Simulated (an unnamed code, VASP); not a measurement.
**One calculation of Ga, two programs**

```
Ga
1.0
     2.76346    0.06942   -0.03045
    -1.27875    2.60872   -0.00490
    -0.43259   -1.22854   10.41960
Ga
4
Direct
  0.10875 0.72199 0.12720
  0.59917 0.71374 0.62745
  0.40083 0.28626 0.37255
  0.89125 0.27801 0.87280
```

Change from the starting cell: the structure that the rattled cell fell into.

Alike in both runs: functional PBE; k mesh 8 × 6 × 2; occupations gaussian, width 0.1 eV; no spin polarisation.

The unnamed code relaxed the structure, and its values are those at the end. VASP's run is a single point on that final structure, the one shown.

|  | VASP | unnamed code |
| --- | --- | --- |
| version | VASP 6.6.1 | unnamed code |
| potentials or method | VASP PAW PBE potentials, release 64 (Ga_d) | scalar-relativistic, plane waves, PAW |
| plane-wave cutoff (eV) | 520 | 420 |
| valence electrons in the cell | 52 | 52 |

```csv
,VASP,unnamed code,unnamed code less VASP
gap on the k mesh at the Fermi level (eV),none,none,-
pressure (GPa),0.0,0.0,+0.04
```

A gap of «none» marks a metal or a gap that the smearing closes. The functional is the same, so the differences come from potentials, cutoffs and numerics.

The k mesh is coarse, so the values compare programs but aren't converged.

How long it took:

- unnamed code: 40 s of wall time on 1 thread of an Arm Neoverse V2, started by `dft run input.yaml --threads 1 --pin off --max-ram 2560MiB --backend cpu --events-out ev --progress --plain --runs-dir out`.

Each run was timed once on a host shared with other jobs, which can slow it. The unnamed code's time covers its whole relaxation, of 7 steps. The unnamed code was a development build. These times show the scale of the cost.
